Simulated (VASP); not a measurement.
Runs of VASP 6.6.1 on BN. The structure is that of space group F-43m (No. 216), or close to it. The cells are those of the table. 

```csv
task,cell,k mesh,smearing,gap on the mesh (eV),pressure (GPa)
single point,"a = 2.341 Å, angles 60.0°, 2 atoms",10 × 10 × 10,gaussian 0.1 eV,5.25,(a)
single point,"a = 2.399 Å, angles 60.0°, 2 atoms",12 × 12 × 12,gaussian 0.02 eV,5.18,104.0
relaxation of cell and atoms,"relaxed to 162 GPa from a = 2.341 Å, angles 60.0°, 2 atoms",12 × 12 × 12,gaussian 0.01 eV,5.25,162.0
single point,"a = 2.399 Å, angles 60.0°, 2 atoms",12 × 12 × 12,gaussian 0.01 eV,5.18,104.0
single point,"a = 2.399 Å, angles 60.0°, 2 atoms",10 × 10 × 10,gaussian 0.1 eV,5.18,103.8
```

Alike in all rows: level r2SCAN; potentials or basis VASP PAW PBE potentials, release 64 (B, N); no spin polarisation; cutoff (eV) 660.

**Question.** Fill in the values left out.

**Answer.** (a) 164.6.

Caveats: the PAW data sets were made with another functional, which shifts forces and pressure a little; the cell stands under pressure (at least some runs); the cell is relaxed towards a set pressure, so the run minimises the enthalpy, not the energy (at least some runs).

A k mesh can miss the band edges.

Wall time of the runs with 2 atoms in the input: r2SCAN single point (4 runs), 16 to 51 s each; r2SCAN cell relaxation, 59 s. They ran on one MPI rank of various Intel Xeon processors. Launch command: `mpirun -np 1 vasp_std > vasp.out`. The times give a sense of scale, and aren't a controlled comparison. The hosts were shared with other jobs.
